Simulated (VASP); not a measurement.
# TiCo2 in VASP: notebook, part 2 of 2

VASP 6.6.1. The steps go on from the part before.

## 5. Single point, PBEsol (uniaxial strain along c: +1.0 %, then relaxed in part)

File INCAR:

```
PREC = Accurate ; ENCUT = 520
EDIFF = 1E-6 ; ISMEAR = 0
SIGMA = 0.1 ; LREAL = F
LASPH = T ; NELM = 60
ALGO = Fast ; ISIF = 2
LWAVE = F ; LCHARG = T
GGA = PS ; LELF = T
LVHAR = T ; NBANDS = 39
```

File KPOINTS:

```
Automatic mesh
0
Gamma
  10 10 10
```

File POSCAR:

```
TiCo2
1.0
    0.0204831604      3.2885857145      3.2680961475
    3.2885857145      0.0204831604      3.2680961475
    3.3090815295      3.3090815295     -0.0000128133
Ti Co
2 4
Direct
    0.5004352274      0.5004352274      0.4995665763
    0.7495647726      0.7495647726      0.7504334237
    0.1250000000      0.1250000000      0.1250000000
    0.6250000000      0.1250000000      0.1250000000
    0.1250000000      0.1250000000      0.6250000000
    0.1250000000      0.6250000000      0.1250000000
```

Potentials or basis: VASP PAW PBE potentials, release 64 (Ti_sv, Co).

On the command line:

```
$ cat potpaw_PBE.64/Ti_sv/POTCAR potpaw_PBE.64/Co/POTCAR > POTCAR
$ mpirun -np 1 vasp_std > vasp.out
```

OUTCAR:

```text
PREC = Accurate
   ENCUT = 520
   EDIFF = 1E-6
   ISMEAR = 0
   LREAL = F
   LASPH = T
   NELM = 60
   ISIF = 2
   GGA = PS

 ion  position               nearest neighbor table
   1  0.500  0.500  0.500-   6 2.71   4 2.71   5 2.72   5 2.72   3 2.72   3 2.72   5 2.72   3 2.72
                             6 2.74   4 2.74   4 2.74   6 2.74   2 2.83   2 2.83   2 2.85   2 2.85
   2  0.750  0.750  0.750-   4 2.71   6 2.71   5 2.72   5 2.72   3 2.72   3 2.72   5 2.72   3 2.72
                             4 2.74   6 2.74   6 2.74   4 2.74   1 2.83   1 2.83   1 2.85   1 2.85
   3  0.125  0.125  0.125-   4 2.32   6 2.32   6 2.32   4 2.32   5 2.34   5 2.34   1 2.72   2 2.72
                             1 2.72   2 2.72   1 2.72   2 2.72
   4  0.625  0.125  0.125-   6 2.31   6 2.31   3 2.32   3 2.32   5 2.32   5 2.32   2 2.71   1 2.71
                             2 2.74   1 2.74   1 2.74   2 2.74
   5  0.125  0.125  0.625-   4 2.32   6 2.32   6 2.32   4 2.32   3 2.34   3 2.34   1 2.72   2 2.72
                             1 2.72   2 2.72   1 2.72   2 2.72
   6  0.125  0.625  0.125-   4 2.31   4 2.31   3 2.32   3 2.32   5 2.32   5 2.32   1 2.71   2 2.71
                             2 2.74   1 2.74   1 2.74   2 2.74

  LATTYP: Found a body centered orthorhombic cell.
 ALAT       =     4.6217949552
 B/A-ratio  =     1.0125390727
 C/A-ratio  =     1.4142135624

  Lattice vectors:

 A1 = (   3.2885983691,   0.0204958150,  -3.2681089608)
 A2 = (  -3.2885857145,  -0.0204831604,  -3.2680961475)
 A3 = (   0.0204831604,   3.2885857145,   3.2680961475)

Analysis of symmetry for initial positions (statically):
=====================================================================
 Subroutine PRICEL returns:
 Original cell was already a primitive cell.

 Routine SETGRP: Setting up the symmetry group for a
 body centered orthorhombic supercell.

 Subroutine GETGRP returns: Found  8 space group operations
 (whereof  4 operations were pure point group operations)
 out of a pool of  8 trial point group operations.

The static configuration has the point symmetry C_2v.
 The point group associated with its full space group is D_2h.

Analysis of symmetry for dynamics (positions and initial velocities):
=====================================================================
 Subroutine PRICEL returns:
 Original cell was already a primitive cell.

 Routine SETGRP: Setting up the symmetry group for a
 body centered orthorhombic supercell.

 Subroutine GETGRP returns: Found  8 space group operations
 (whereof  4 operations were pure point group operations)
 out of a pool of  8 trial point group operations.

The dynamic configuration has the point symmetry C_2v.
 The point group associated with its full space group is D_2h.

 Subroutine INISYM returns: Found  8 space group operations
 (whereof  4 operations are pure point group operations),
 and found     1 'primitive' translations

----------------------------------------------------------------------------------------

                                     Primitive cell

  volume of cell :      70.6853

  direct lattice vectors                    reciprocal lattice vectors
     0.020483160  3.288585714  3.268096148    -0.152993679  0.152994271  0.152993975
     3.288585714  0.020483160  3.268096148     0.152994271 -0.152993679  0.152993975
     3.309081529  3.309081529 -0.000012813     0.151099033  0.151099033 -0.152993390

[... 53 lines left out ...]
  0.500000 -0.000000 -0.000000      2.000000
[... 16 lines left out ...]
  0.300000  0.300000  0.000000      2.000000
  0.400000  0.300000  0.000000      4.000000
 [... further k-points ...]
   k-points           NKPTS =    171   k-points in BZ     NKDIM =    171   number of bands    NBANDS=     39
   number of dos      NEDOS =    301   number of ions     NIONS =      6
   total plane-waves  NPLWV =  46656
   dimension x,y,z NGX =    36 NGY =   36 NGZ =   36
   dimension x,y,z NGXF=    72 NGYF=   72 NGZF=   72
   ions per type =               2   4
   NGX,Y,Z   is equivalent  to a cutoff of  12.91, 12.91, 12.79 a.u.
   NGXF,Y,Z  is equivalent  to a cutoff of  25.82, 25.82, 25.58 a.u.
 SYSTEM =  unknown system
   PREC   = accura    normal or accurate (medium, high low for compatibility)
   ISTART =      0    job   : 0-new  1-cont  2-samecut
   ICHARG =      2    charge: 1-file 2-atom 10-const
   ISPIN  =      1    spin polarized calculation?
   LNONCOLLINEAR =      F non collinear calculations
   LSORBIT =      F    spin-orbit coupling
   LASPH  =      T    aspherical Exc in radial PAW
   ENCUT  =  520.0 eV  38.22 Ry    6.18 a.u.   8.62  8.62  8.70*2*pi/ulx,y,z
   NELM   =     60;   NELMIN=  2; NELMDL= -5     # of ELM steps
   EDIFF  = 0.1E-05   stopping-criterion for ELM
   LREAL  =      F    real-space projection
   EDIFFG = 0.1E-04   stopping-criterion for IOM
   NSW    =      0    number of steps for IOM
   IBRION =     -1    ionic relax: 0-MD 1-quasi-New 2-CG
   NFREE  =      0    steps in history (QN), initial steepest desc. (CG)
   ISIF   =      2    stress and relaxation
   ISYM   =      2    0-nonsym 1-usesym 2-fastsym
   POTIM  = 0.5000    time-step for ionic-motion
   TEBEG  =    0.0;   TEEND  =   0.0 temperature during run
   PSTRESS=    0.0 pullay stress
   NELECT =      60.0000    total number of electrons
   NUPDOWN=      -1.0000    fix difference up-down
   EMIN   =  10.00;   EMAX   =-10.00  energy-range for DOS
   EFERMI =   0.00;   METHOD = LEGACY
   ISMEAR =     0;   SIGMA  =   0.10  broadening in eV -4-tet -1-fermi 0-gaus
   EFERMI_NEDOS =   21; number of points for ismear=-14 and -15
   IALGO  =     68    algorithm
   IMIX   =      4    mixing-type and parameters
     AMIX     =   0.40;   BMIX     =  1.00
     AMIX_MAG =   1.60;   BMIX_MAG =  1.00
  volume/ion in A,a.u.               =      11.78        79.50
  Fermi-wavevector in a.u.,A,eV,Ry     =   1.550062  2.929192 32.690598  2.402691
  Thomas-Fermi vector in A             =   2.654779
   LORBIT       =      0    0 simple, 1 ext, 2 COOP (PROOUT), +10 PAW based schemes
   GGA     = PS    functional components
   LHFCALC =     F    Hartree Fock is set to
   AEXX    =    0.0000 exact exchange contribution
   IVDW    =     0    specifies the selected vdW correction
   LEPSILON=     F    determine dielectric tensor
   LRPA    =     F    only Hartree local field effects (RPA)
 non-spin polarized calculation
 RMM-DIIS sequential band-by-band and
 Gauss-broadening in eV      SIGMA  =   0.10
  energy-cutoff  :      520.00
  volume of cell :       70.69
 maximum number of plane-waves:      1923
   NGX = 17   NGY = 17   NGZ = 17

 number of electron      59.9999978 magnetization

 Free energy of the ion-electron system (eV)
  ---------------------------------------------------
  ext. energy  EPLUGINS =         0.00000000
  ---------------------------------------------------
  free energy    TOTEN  =       -49.73632430 eV

  energy without entropy =      -49.69438636  energy(sigma->0) =      -49.71535533

 E-fermi :  10.5436     XC(G=0): -13.2969

 val. band max:       10.5416012717   @ k =   0.5000   0.1000   0.3000
 cond. band min:      10.5473707595   @ k =   0.5000   0.3000   0.1000
 fundamental gap:      0.0057694878
 Fermi energy:        10.5435762522

 k-point     1 :       0.0000    0.0000    0.0000
  band No.  band energies     occupation
      1     -46.3095      2.00000
      2     -46.2018      2.00000
      3     -22.7277      2.00000
      4     -22.7237      2.00000
      5     -22.7218      2.00000
      6     -22.5020      2.00000
[... 997 lines left out ...]
     38      12.7125      0.00000
     39      13.0959      0.00000

 [... further k-points ...]

------------------------ aborting loop because EDIFF is reached ----------------------------------------

  FORCE on cell =-STRESS in cart. coord.  units (eV):
  Direction    XX          YY          ZZ          XY          YZ          ZX
  --------------------------------------------------------------------------------------
  -------------------------------------------------------------------------------------
  Total       -0.9467376     -0.9467376     -0.4303458     -0.7450453      0.0000041      0.0000041
  in kB      -21.4590941    -21.4590941     -9.7543735    -16.8874644      0.0000931      0.0000931
  external PRESSURE =     -17.5575206 kB  Pullay stress =       0.0000000 kB

 VOLUME and BASIS-vectors are now :
 -----------------------------------------------------------------------------
  energy-cutoff  :      520.00
  volume of cell :       70.69
      direct lattice vectors                 reciprocal lattice vectors
     0.020483160  3.288585714  3.268096148    -0.152993679  0.152994271  0.152993975
     3.288585714  0.020483160  3.268096148     0.152994271 -0.152993679  0.152993975
     3.309081529  3.309081529 -0.000012813     0.151099033  0.151099033 -0.152993390

 POSITION                                       TOTAL-FORCE (eV/Angst)
 -----------------------------------------------------------------------------------
      3.30908      3.30908      3.27093        -0.000000     -0.000000      0.000653
      4.96361      4.96361      4.89929         0.000000      0.000000     -0.000653
      0.82727      0.82727      0.81702         0.000000      0.000000      0.000000
      0.83751      2.47156      2.45107         0.000000      0.000000      0.000000
      2.48181      2.48181      0.81702        -0.000000     -0.000000      0.000000
      2.47156      0.83751      2.45107         0.000000      0.000000     -0.000000
 -----------------------------------------------------------------------------------
    total drift:                               -0.010497     -0.010497     -0.006196

  FREE ENERGIE OF THE ION-ELECTRON SYSTEM (eV)
  ---------------------------------------------------
  free  energy   TOTEN  =       -49.7363243008 eV

  energy  without entropy=      -49.6943863551  energy(sigma->0) =      -49.71535533
```

It took 11 min on 1 thread of Intel Xeon 6975P-C (Granite Rapids), shared host; peak memory 0.49 GiB.

Results:

```yaml
Free_energy: -49.7363 eV
Pressure: -1.8 GPa
Band_gap_on_the_k_mesh: zero (bands 30 and 31 overlap by 0.78 eV)
```

Caveat: the cell differs from its parent crystal (uniaxial strain along c: +1.0 %, then relaxed in part); the PAW data sets were made with another functional, which shifts forces and pressure a little; the run has no spin polarisation. Spin polarisation is off, so any magnetic state and its effect on volume and gap are missing.

## 6. Single point, PBEsol

This run uses another cell than the first one, of 11.77 Å³/atom.

File INCAR:

```
ALGO = Fast
EDIFF = 1E-6
ENCUT = 520
GGA = PS
ISIF = 2
ISMEAR = -1
LASPH = True
LCHARG = False
LREAL = False
LWAVE = False
NBANDS = 39
NELM = 100
PREC = Accurate
SIGMA = 0.15
```

File KPOINTS:

```
k-points
0
Gamma
  10 10 10
```

File POSCAR:

```
TiCo2
1.0
    0.0000000000      3.2807064866      3.2807064866
    3.2807064866      0.0000000000      3.2807064866
    3.2807064866      3.2807064866      0.0000000000
Ti Co
2 4
Direct
    0.5000000000      0.5000000000      0.5000000000
    0.7500000000      0.7500000000      0.7500000000
    0.1250000000      0.1250000000      0.1250000000
    0.6250000000      0.1250000000      0.1250000000
    0.1250000000      0.1250000000      0.6250000000
    0.1250000000      0.6250000000      0.1250000000
```

Potentials or basis: VASP PAW PBE potentials, release 64 (Ti_sv, Co).

On the command line:

```
$ cat potpaw_PBE.64/Ti_sv/POTCAR potpaw_PBE.64/Co/POTCAR > POTCAR
$ mpirun -np 1 vasp_std > vasp.out
```

OUTCAR:

```text
EDIFF = 1E-6
   ENCUT = 520
   GGA = PS
   ISIF = 2
   ISMEAR = -1
   LASPH = True
   LREAL = False
   NELM = 100
   PREC = Accurate

 ion  position               nearest neighbor table
   1  0.500  0.500  0.500-   3 2.72   5 2.72   6 2.72   3 2.72   4 2.72   5 2.72   3 2.72   4 2.72
                             6 2.72   4 2.72   5 2.72   6 2.72   2 2.84   2 2.84   2 2.84   2 2.84
   2  0.750  0.750  0.750-   4 2.72   5 2.72   6 2.72   3 2.72   4 2.72   6 2.72   3 2.72   4 2.72
                             5 2.72   3 2.72   5 2.72   6 2.72   1 2.84   1 2.84   1 2.84   1 2.84
   3  0.125  0.125  0.125-   4 2.32   5 2.32   6 2.32   5 2.32   6 2.32   4 2.32   1 2.72   2 2.72
                             1 2.72   2 2.72   1 2.72   2 2.72
   4  0.625  0.125  0.125-   3 2.32   5 2.32   6 2.32   3 2.32   5 2.32   6 2.32   2 2.72   1 2.72
                             1 2.72   2 2.72   2 2.72   1 2.72
   5  0.125  0.125  0.625-   3 2.32   3 2.32   4 2.32   6 2.32   6 2.32   4 2.32   1 2.72   2 2.72
                             1 2.72   2 2.72   1 2.72   2 2.72
   6  0.125  0.625  0.125-   3 2.32   5 2.32   3 2.32   4 2.32   5 2.32   4 2.32   2 2.72   1 2.72
                             2 2.72   2 2.72   1 2.72   1 2.72

  LATTYP: Found a face centered cubic cell.
 ALAT       =     6.5614129732

  Lattice vectors:

[... 196 lines left out ...]
  band No.  band energies     occupation
      1     -46.2641      2.00000
      2     -46.1560      2.00000
      3     -22.6805      2.00000
      4     -22.6805      2.00000
      5     -22.6805      2.00000
      6     -22.4524      2.00000
[... 997 lines left out ...]
     38      12.7622      0.00000
     39      13.5830      0.00000

 [... further k-points ...]

------------------------ aborting loop because EDIFF is reached ----------------------------------------

  FORCE on cell =-STRESS in cart. coord.  units (eV):
  Direction    XX          YY          ZZ          XY          YZ          ZX
  --------------------------------------------------------------------------------------
  -------------------------------------------------------------------------------------
  Total       -0.2869869     -0.2869869     -0.2869869      0.0000000      0.0000000      0.0000000
  in kB       -6.5108920     -6.5108920     -6.5108920      0.0000000      0.0000000      0.0000000
  external PRESSURE =      -6.5108920 kB  Pullay stress =       0.0000000 kB

 VOLUME and BASIS-vectors are now :
 -----------------------------------------------------------------------------
  energy-cutoff  :      520.00
  volume of cell :       70.62
      direct lattice vectors                 reciprocal lattice vectors
     0.000000000  3.280706487  3.280706487    -0.152406197  0.152406197  0.152406197
     3.280706487  0.000000000  3.280706487     0.152406197 -0.152406197  0.152406197
     3.280706487  3.280706487  0.000000000     0.152406197  0.152406197 -0.152406197

 POSITION                                       TOTAL-FORCE (eV/Angst)
 -----------------------------------------------------------------------------------
      3.28071      3.28071      3.28071        -0.000000      0.000000     -0.000000
      4.92106      4.92106      4.92106         0.000000     -0.000000      0.000000
      0.82018      0.82018      0.82018         0.000000      0.000000      0.000000
      0.82018      2.46053      2.46053         0.000000      0.000000      0.000000
      2.46053      2.46053      0.82018         0.000000      0.000000      0.000000
      2.46053      0.82018      2.46053         0.000000      0.000000      0.000000
 -----------------------------------------------------------------------------------
    total drift:                                0.000000      0.000000      0.000000

  FREE ENERGIE OF THE ION-ELECTRON SYSTEM (eV)
  ---------------------------------------------------
  free  energy   TOTEN  =       -50.0274797248 eV

  energy  without entropy=      -49.4105827002  energy(sigma->0) =      -49.71903121
```

Wall time 8 min (1 thread of Intel Xeon Platinum 8488C (Sapphire Rapids), shared host); peak memory 0.27 GiB.

What came out:

* Free energy: -50.0275 eV
* Pressure: -0.7 GPa
* Band gap on the k mesh: zero (bands 30 and 31 overlap by 0.83 eV)

Caveat: the PAW data sets were made with another functional, which shifts forces and pressure a little; the run has no spin polarisation.

## 7. The runs side by side

```tsv
spin	cell	k mesh	smearing	further INCAR settings	gap on the mesh (eV)	pressure (GPa)
collinear, ferrimagnetic start	a = 4.633 Å, angles 60.0°, 6 atoms, atomic positions A	6 × 6 × 6	gaussian 0.1 eV	ALGO = Fast; EDIFF = 1e-06; NBANDS = 43	none	-0.6
off	a = 4.628, b = 4.628, c = 4.541 Å, angles 60.6, 60.6, 60.4°, 6 atoms, atomic positions B	10 × 10 × 10	gaussian 0.1 eV	ALGO = Fast; EDIFF = 1e-06; NBANDS = 39	none	1.8
off	a = 4.631, b = 4.631, c = 4.587 Å, angles 60.3, 60.3, 60.2°, 6 atoms, atomic positions B	10 × 10 × 10	gaussian 0.1 eV	ALGO = Fast; EDIFF = 1e-06; NBANDS = 39	none	0.4
off	a = 4.636, b = 4.636, c = 4.680 Å, angles 59.7, 59.7, 59.8°, 6 atoms, atomic positions C	10 × 10 × 10	gaussian 0.1 eV	ALGO = Fast; EDIFF = 1e-06; NBANDS = 39	none	-1.8
off	a = 4.640 Å, angles 60.0°, 6 atoms, atomic positions A	10 × 10 × 10	fermi-dirac 0.15 eV	ALGO = Fast; EDIFF = 1e-06; NBANDS = 39	none	-0.7
```

Alike in all rows: task single point; level PBEsol; potentials or basis VASP PAW PBE potentials, release 64 (Ti_sv, Co); cutoff (eV) 520.

Caveats: the PAW data sets were made with another functional, which shifts forces and pressure a little; the moments typed at the start vanished in this run (at least some runs).

Total energies depend on the potentials used, so only differences within one code and one set of settings carry meaning.
